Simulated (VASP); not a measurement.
# InSb (F-43m) in VASP: notebook

Aim: see how the results for InSb move with the level of theory and the settings. Levels: PBEsol, HSE06. Tasks: single point.

All numbers are computed with VASP 6.6.1; they aren't measurements. Logs are shortened: lines on timing, memory, paths and dates and some standing lists are left out, and cuts for length are marked.

**1. The cell of the first run**

The structure is cubic, space group F-43m (No. 216). Conventional cell: a = 6.559 Å, b = 6.559 Å, c = 6.559 Å, α = 90.00°, β = 90.00°, γ = 90.00°. In (site symmetry -43m) has 4 Sb at 2.84 Å within 3.7 Å. Sb (site symmetry -43m) has 4 In at 2.84 Å within 3.7 Å.

**2. Single point, PBEsol**

Contents of INCAR:

```
SYSTEM = InSb
PREC = Accurate
ENCUT = 500
EDIFF = 1E-6
ISMEAR = 0
SIGMA = 0.001
LREAL = .False.
LASPH = .True.
NELM = 120
ALGO = Normal
ISIF = 2
LWAVE = .False.
LCHARG = .True.
GGA = PS
LELF = .True.
LVHAR = .True.
NBANDS = 16
GGA_COMPAT = .False.
```

Contents of KPOINTS:

```
Automatic mesh
0
Gamma
  4 4 4
  0 0 0
```

Contents of POSCAR:

```
InSb
1.0
    0.0000000000      3.2795130034      3.2795130034
    3.2795130034      0.0000000000      3.2795130034
    3.2795130034      3.2795130034      0.0000000000
In Sb
1 1
Direct
    0.0000000000      0.0000000000      0.0000000000
    0.2500000000      0.2500000000      0.2500000000
```

Potentials or basis: VASP PAW PBE potentials, release 64 (In_d, Sb).

Command:

```bash
$ cat potpaw_PBE.64/In_d/POTCAR potpaw_PBE.64/Sb/POTCAR > POTCAR
$ mpirun -np 1 vasp_std > vasp.out
```

OUTCAR:

```text
SYSTEM = InSb
   PREC = Accurate
   ENCUT = 500
   EDIFF = 1E-6
   ISMEAR = 0
   LREAL = .False.
   LASPH = .True.
   NELM = 120
   ISIF = 2
   GGA = PS

 ion  position               nearest neighbor table
   1  0.000  0.000  0.000-   2 2.84   2 2.84   2 2.84   2 2.84
   2  0.250  0.250  0.250-   1 2.84   1 2.84   1 2.84   1 2.84

  LATTYP: Found a face centered cubic cell.
 ALAT       =     6.5590260068

  Lattice vectors:

 A1 = (   0.0000000000,   3.2795130034,   3.2795130034)
 A2 = (   3.2795130034,   0.0000000000,   3.2795130034)
 A3 = (   3.2795130034,   3.2795130034,   0.0000000000)

Analysis of symmetry for initial positions (statically):
=====================================================================
 Subroutine PRICEL returns:
 Original cell was already a primitive cell.

 Routine SETGRP: Setting up the symmetry group for a
 face centered cubic supercell.

 Subroutine GETGRP returns: Found 24 space group operations
 (whereof 24 operations were pure point group operations)
 out of a pool of 48 trial point group operations.

The static configuration has the point symmetry T_d .

Analysis of symmetry for dynamics (positions and initial velocities):
=====================================================================
 Subroutine PRICEL returns:
 Original cell was already a primitive cell.

 Routine SETGRP: Setting up the symmetry group for a
 face centered cubic supercell.

 Subroutine GETGRP returns: Found 24 space group operations
 (whereof 24 operations were pure point group operations)
 out of a pool of 48 trial point group operations.

The dynamic configuration has the point symmetry T_d .

 Subroutine INISYM returns: Found 24 space group operations
 (whereof 24 operations are pure point group operations),
 and found     1 'primitive' translations

----------------------------------------------------------------------------------------

                                     Primitive cell

  volume of cell :      70.5437

  direct lattice vectors                    reciprocal lattice vectors
     0.000000000  3.279513003  3.279513003    -0.152461661  0.152461661  0.152461661
     3.279513003  0.000000000  3.279513003     0.152461661 -0.152461661  0.152461661
     3.279513003  3.279513003  0.000000000     0.152461661  0.152461661 -0.152461661

  length of vectors
     4.637931767  4.637931767  4.637931767     0.264071343  0.264071343  0.264071343

  position of ions in fractional coordinates (direct lattice)
     0.000000000  0.000000000  0.000000000
     0.250000000  0.250000000  0.250000000

  ion indices of the primitive-cell ions
   primitive index   ion index
                 1           1
                 2           2

----------------------------------------------------------------------------------------

 KPOINTS: Automatic mesh

Automatic generation of k-mesh.
 Grid dimensions read from file:
 generate k-points for:    4    4    4

 Generating k-lattice:

  Cartesian coordinates                     Fractional coordinates (reciprocal lattice)
    -0.038115415  0.038115415  0.038115415     0.250000000  0.000000000  0.000000000
     0.038115415 -0.038115415  0.038115415     0.000000000  0.250000000  0.000000000
     0.038115415  0.038115415 -0.038115415     0.000000000  0.000000000  0.250000000

  Length of vectors
     0.066017836  0.066017836  0.066017836

  Shift w.r.t. Gamma in fractional coordinates (k-lattice)
     0.000000000  0.000000000  0.000000000

 Subroutine IBZKPT returns following result:
 ===========================================

 Found      8 irreducible k-points:

 Following reciprocal coordinates:
            Coordinates               Weight
  0.000000  0.000000  0.000000      1.000000
  0.250000  0.000000  0.000000      8.000000
  0.500000  0.000000  0.000000      4.000000
  0.250000  0.250000  0.000000      6.000000
  0.500000  0.250000  0.000000     24.000000
 -0.250000  0.250000  0.000000     12.000000
  0.500000  0.500000  0.000000      3.000000
 -0.250000  0.500000  0.250000      6.000000
   k-points           NKPTS =      8   k-points in BZ     NKDIM =      8   number of bands    NBANDS=     16
   number of dos      NEDOS =    301   number of ions     NIONS =      2
   total plane-waves  NPLWV =  46656
   dimension x,y,z NGX =    36 NGY =   36 NGZ =   36
   dimension x,y,z NGXF=    72 NGYF=   72 NGZF=   72
   ions per type =               1   1
   NGX,Y,Z   is equivalent  to a cutoff of  12.90, 12.90, 12.90 a.u.
   NGXF,Y,Z  is equivalent  to a cutoff of  25.81, 25.81, 25.81 a.u.
 SYSTEM =  InSb
   PREC   = accura    normal or accurate (medium, high low for compatibility)
   ISTART =      0    job   : 0-new  1-cont  2-samecut
   ICHARG =      2    charge: 1-file 2-atom 10-const
   ISPIN  =      1    spin polarized calculation?
   LNONCOLLINEAR =      F non collinear calculations
   LSORBIT =      F    spin-orbit coupling
   LASPH  =      T    aspherical Exc in radial PAW
   ENCUT  =  500.0 eV  36.75 Ry    6.06 a.u.   8.46  8.46  8.46*2*pi/ulx,y,z
   NELM   =    120;   NELMIN=  2; NELMDL= -5     # of ELM steps
   EDIFF  = 0.1E-05   stopping-criterion for ELM
   LREAL  =      F    real-space projection
   EDIFFG = 0.1E-04   stopping-criterion for IOM
   NSW    =      0    number of steps for IOM
   IBRION =     -1    ionic relax: 0-MD 1-quasi-New 2-CG
   NFREE  =      0    steps in history (QN), initial steepest desc. (CG)
   ISIF   =      2    stress and relaxation
   ISYM   =      2    0-nonsym 1-usesym 2-fastsym
   POTIM  = 0.5000    time-step for ionic-motion
   TEBEG  =    0.0;   TEEND  =   0.0 temperature during run
   PSTRESS=    0.0 pullay stress
   NELECT =      18.0000    total number of electrons
   NUPDOWN=      -1.0000    fix difference up-down
   EMIN   =  10.00;   EMAX   =-10.00  energy-range for DOS
   EFERMI =   0.00;   METHOD = LEGACY
   ISMEAR =     0;   SIGMA  =   0.00  broadening in eV -4-tet -1-fermi 0-gaus
   EFERMI_NEDOS =   21; number of points for ismear=-14 and -15
   IALGO  =     38    algorithm
   IMIX   =      4    mixing-type and parameters
     AMIX     =   0.40;   BMIX     =  1.00
     AMIX_MAG =   1.60;   BMIX_MAG =  1.00
  volume/ion in A,a.u.               =      35.27       238.03
  Fermi-wavevector in a.u.,A,eV,Ry     =   1.038356  1.962208 14.669575  1.078183
  Thomas-Fermi vector in A             =   2.172837
   LORBIT       =      0    0 simple, 1 ext, 2 COOP (PROOUT), +10 PAW based schemes
   GGA     = PS    functional components
   LHFCALC =     F    Hartree Fock is set to
   AEXX    =    0.0000 exact exchange contribution
   IVDW    =     0    specifies the selected vdW correction
   LEPSILON=     F    determine dielectric tensor
   LRPA    =     F    only Hartree local field effects (RPA)
 non-spin polarized calculation
 Gauss-broadening in eV      SIGMA  =   0.00
  energy-cutoff  :      500.00
  volume of cell :       70.54
 maximum number of plane-waves:      1812
 NGX is ok and might be reduce to    36

 number of electron      18.0000000 magnetization

 Free energy of the ion-electron system (eV)
  ---------------------------------------------------
  ext. energy  EPLUGINS =         0.00000000
  ---------------------------------------------------
  free energy    TOTEN  =        -7.54860074 eV

  energy without entropy =       -7.54857663  energy(sigma->0) =       -7.54858868

 E-fermi :   4.6208     XC(G=0):  -8.6901

 val. band max:        4.6204649635   @ k =   0.0000   0.0000   0.0000
 cond. band min:       5.0155406172   @ k =   0.5000   0.0000   0.0000
 fundamental gap:      0.3950756537
 Fermi energy:         4.6207694425

 k-point     1 :       0.0000    0.0000    0.0000
  band No.  band energies     occupation
      1      -9.8748      2.00000
      2      -9.8748      2.00000
      3      -9.8748      2.00000
      4      -9.7997      2.00000
      5      -9.7997      2.00000
      6      -5.8996      2.00000
[... 8 lines left out ...]
     15      12.8091      0.00000
     16      12.8091      0.00000

 k-point     2 :       0.2500    0.0000    0.0000
  band No.  band energies     occupation
      1      -9.8957      2.00000
      2      -9.8656      2.00000
      3      -9.8656      2.00000
      4      -9.7998      2.00000
      5      -9.7998      2.00000
      6      -5.3874      2.00000
[... 8 lines left out ...]
     15      11.8191      0.00000
     16      11.8191      0.00000

 k-point     3 :       0.5000    0.0000    0.0000
  band No.  band energies     occupation
      1      -9.9162      2.00000
      2      -9.8582      2.00000
      3      -9.8582      2.00000
      4      -9.7980      2.00000
      5      -9.7980      2.00000
      6      -4.6116      2.00000
[... 8 lines left out ...]
     15      13.6508      0.00000
     16      13.6508      0.00000

 k-point     4 :       0.2500    0.2500    0.0000
  band No.  band energies     occupation
      1      -9.9120      2.00000
      2      -9.8557      2.00000
      3      -9.8557      2.00000
      4      -9.8073      2.00000
      5      -9.7956      2.00000
      6      -5.2072      2.00000
[... 8 lines left out ...]
     15      13.1718      0.00000
     16      13.4318      0.00000

 k-point     5 :       0.5000    0.2500    0.0000
  band No.  band energies     occupation
      1      -9.9284      2.00000
      2      -9.8495      2.00000
      3      -9.8464      2.00000
      4      -9.8074      2.00000
      5      -9.7955      2.00000
      6      -4.3800      2.00000
[... 8 lines left out ...]
     15      13.8920      0.00000
     16      14.1344      0.00000

 k-point     6 :      -0.2500    0.2500    0.0000
  band No.  band energies     occupation
      1      -9.9168      2.00000
      2      -9.8549      2.00000
      3      -9.8548      2.00000
      4      -9.8014      2.00000
      5      -9.7998      2.00000
      6      -4.6858      2.00000
[... 8 lines left out ...]
     15      12.6141      0.00000
     16      14.2663      0.00000

 k-point     7 :       0.5000    0.5000    0.0000
  band No.  band energies     occupation
      1      -9.9456      2.00000
      2      -9.8359      2.00000
      3      -9.8359      2.00000
      4      -9.8166      2.00000
      5      -9.7914      2.00000
      6      -4.0389      2.00000
[... 8 lines left out ...]
     15      14.7598      0.00000
     16      14.8085      0.00000

 k-point     8 :      -0.2500    0.5000    0.2500
  band No.  band energies     occupation
      1      -9.9339      2.00000
      2      -9.8496      2.00000
      3      -9.8382      2.00000
      4      -9.8079      2.00000
      5      -9.7974      2.00000
      6      -4.0064      2.00000
[... 8 lines left out ...]
     15      14.1928      0.00000
     16      14.8673      0.00000

------------------------ aborting loop because EDIFF is reached ----------------------------------------

  FORCE on cell =-STRESS in cart. coord.  units (eV):
  Direction    XX          YY          ZZ          XY          YZ          ZX
  --------------------------------------------------------------------------------------
  -------------------------------------------------------------------------------------
  Total       -0.1120604     -0.1120604     -0.1120604      0.0000000      0.0000000      0.0000000
  in kB       -2.5450992     -2.5450992     -2.5450992      0.0000000      0.0000000      0.0000000
  external PRESSURE =      -2.5450992 kB  Pullay stress =       0.0000000 kB

 VOLUME and BASIS-vectors are now :
 -----------------------------------------------------------------------------
  energy-cutoff  :      500.00
  volume of cell :       70.54
      direct lattice vectors                 reciprocal lattice vectors
     0.000000000  3.279513003  3.279513003    -0.152461661  0.152461661  0.152461661
     3.279513003  0.000000000  3.279513003     0.152461661 -0.152461661  0.152461661
     3.279513003  3.279513003  0.000000000     0.152461661  0.152461661 -0.152461661

 POSITION                                       TOTAL-FORCE (eV/Angst)
 -----------------------------------------------------------------------------------
      0.00000      0.00000      0.00000        -0.000000     -0.000000     -0.000000
      1.63976      1.63976      1.63976         0.000000      0.000000      0.000000
 -----------------------------------------------------------------------------------
    total drift:                                0.000000      0.000000      0.000000

  FREE ENERGIE OF THE ION-ELECTRON SYSTEM (eV)
  ---------------------------------------------------
  free  energy   TOTEN  =        -7.5486007359 eV

  energy  without entropy=       -7.5485766324  energy(sigma->0) =       -7.54858868
```

Wall time 14 s (1 thread of Intel Xeon 8481C, shared host); peak memory 0.2 GiB.

Results:

| Property | Result |
| --- | --- |
| Free energy | -7.5486 eV |
| Pressure | -0.3 GPa |
| Band gap on the k mesh | zero (filled and empty bands touch) |

Caveat: the k points lie up to 0.41 Å⁻¹ apart; semilocal functionals underestimate gaps, and a narrow one can read as zero; the PAW data sets were made with another functional, which shifts forces and pressure a little; spin-orbit coupling is left out, which moves the levels of the heavy elements.

[end of part 1 of 3]

The gap in the log of VASP goes by the Fermi energy; the results here count the filled bands.